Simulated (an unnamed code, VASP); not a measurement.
SiO2: VASP beside the unnamed code

The input INCAR:

```
SYSTEM = SiO2
ALGO = Normal ; EDIFF = 1E-6
ENCUT = 600 ; GGA = PS
GGA_COMPAT = .FALSE. ; ISIF = 2
ISMEAR = 0 ; LASPH = .TRUE.
LCHARG = .FALSE. ; LREAL = .FALSE.
LWAVE = .FALSE. ; NBANDS = 34
NELM = 120 ; PREC = Accurate
SIGMA = 0.02
```

File KPOINTS:

```
k-points
0
G
  9 9 6
  0 0 0
```

POSCAR

```
SiO2
1.0
    4.9507214387      0.0000000000      0.0000000000
   -2.4753607194      4.2874505330      0.0000000000
    0.0000000000      0.0000000000      5.4415869096
Si O
3 6
Direct
    0.5295541230      0.0000000000      0.3333333333
    0.0000000000      0.5295541230      0.6666666667
    0.4704458770      0.4704458770      0.0000000000
    0.4125707795      0.1458040151      0.1189719499
    0.8541959849      0.2667667643      0.4523052833
    0.7332332357      0.5874292205      0.7856386166
    0.1458040151      0.4125707795      0.8810280501
    0.2667667643      0.8541959849      0.5476947167
    0.5874292205      0.7332332357      0.2143613834
```

Input for the unnamed code:

```yaml
crystal:
  lattice:
    - [4.9507214387, 0.0, 0.0]
    - [-2.4753607194, 4.287450533, 0.0]
    - [0.0, 0.0, 5.4415869096]
  atoms:
    - { symbol: Si, position: [0.529554123, 0.0, 0.3333333333] }
    - { symbol: Si, position: [0.0, 0.529554123, 0.6666666667] }
    - { symbol: Si, position: [0.470445877, 0.470445877, 0.0] }
    - { symbol: O, position: [0.4125707795, 0.1458040151, 0.1189719499] }
    - { symbol: O, position: [0.8541959849, 0.2667667643, 0.4523052833] }
    - { symbol: O, position: [0.7332332357, 0.5874292205, 0.7856386166] }
    - { symbol: O, position: [0.1458040151, 0.4125707795, 0.8810280501] }
    - { symbol: O, position: [0.2667667643, 0.8541959849, 0.5476947167] }
    - { symbol: O, position: [0.5874292205, 0.7332332357, 0.2143613834] }
basis:
  ecutwfc: 420
kpoints:
  mp_grid: { grid: [9, 9, 6] }
hamiltonian:
  xc: pbesol
  pseudopotentials: { kind: paw, paw: { folder: soft_1 } }
scf:
  occupations: { method: gaussian, width: 0.02 }
output:
  forces: true
  stress: true
  eigenvalues: true
```

Alike in both runs: task single point; functional PBEsol; k mesh 9 × 9 × 6; occupations gaussian, width 0.02 eV; no spin polarisation.

|  | VASP | unnamed code |
| --- | --- | --- |
| version | VASP 6.6.1 | unnamed code |
| potentials or method | VASP PAW PBE potentials, release 64 (Si, O) | scalar-relativistic, plane waves, PAW |
| plane-wave cutoff (eV) | 600 | 420 |
| valence electrons in the cell | 48 | 48 |

|  | VASP | unnamed code | unnamed code less VASP |
| --- | --- | --- | --- |
| gap on the k mesh at the Fermi level (eV) | 5.72 | 5.72 | +0.002 |
| least direct gap on the mesh (eV) | 6.03 | 6.03 | -0.002 |
| pressure (GPa) | 0.2 | 0.0 | -0.24 |
| rms of the force components (eV/Å) | 0.007 | 0.000 | -0.0069 |

VASP's potentials were made for PBE, not for PBEsol, and the unnamed code warns of the same on its side. Atom by atom the forces differ by 0.007 eV/Å (rms over components). With one functional, cell and mesh, what is left measures potentials, basis and numerics.

How long it took:

- unnamed code: 3.6 s of wall time on 4 threads of an Intel Xeon Platinum 8488C (Sapphire Rapids), started by `dft run input.yaml --threads 4 --pin off --max-ram 10240MiB --backend cpu --events-out ev --progress --plain --runs-dir out`.

Each run was timed once on a shared host, so it is rough. A time includes anything else that the run computed. The unnamed code was a development build.
